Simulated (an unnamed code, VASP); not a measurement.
# Two plane-wave programs on Pb

```
Pb
1.0
     3.56899    0.00000    0.00000
     0.00000    3.56899    0.00000
     0.00000    0.00000    3.56899
Pb
1
Cartesian
  0.0000 0.0000 0.0000
```

Alike in both runs: task relaxation of cell and atoms; functional PBE; k mesh 6 × 6 × 6; occupations gaussian, width 0.1 eV; no spin polarisation.

|  | VASP | unnamed code |
| --- | --- | --- |
| version | VASP 6.6.1 | unnamed code |
| potentials or method | VASP PAW PBE potentials, release 64 (Pb_d), cutoff 500 eV | scalar-relativistic, plane waves, PAW |
| valence electrons in the cell | 14 | 14 |

|  | VASP | unnamed code | unnamed code less VASP |
| --- | --- | --- | --- |
| gap on the k mesh at the Fermi level, each at its own relaxed structure (eV) | none | none | - |
| relaxed volume (Å³/atom) | 34.29 | 34.35 | +0.059 |
| relaxed cell length with the largest relative difference (Å) | 3.249 | 3.251 | +0.0019 |

A gap of «none» marks a metal or a gap that the smearing closes.

Neither program's run includes spin-orbit coupling. Noted on VASP's run: the volume moved by over 15 %.

Time and hardware:

|  | VASP | unnamed code |
| --- | --- | --- |
| wall time | not given | 2.1 s |
| run on | 1 core | 2 threads |
| processor | AMD EPYC 7R43 (Zen 3) | Arm Neoverse V2 |
| launch command | `mpirun -np 1 vasp_std > vasp.out` | `dft run input.yaml --threads 2 --pin off --max-ram 5120MiB --backend cpu --events-out ev --progress --plain --runs-dir out` |

Each time is that of a single run on a host shared with other jobs, which can slow it. The unnamed code's time covers its whole relaxation, of 6 steps. The unnamed code was a development build. These times show the scale of the cost.
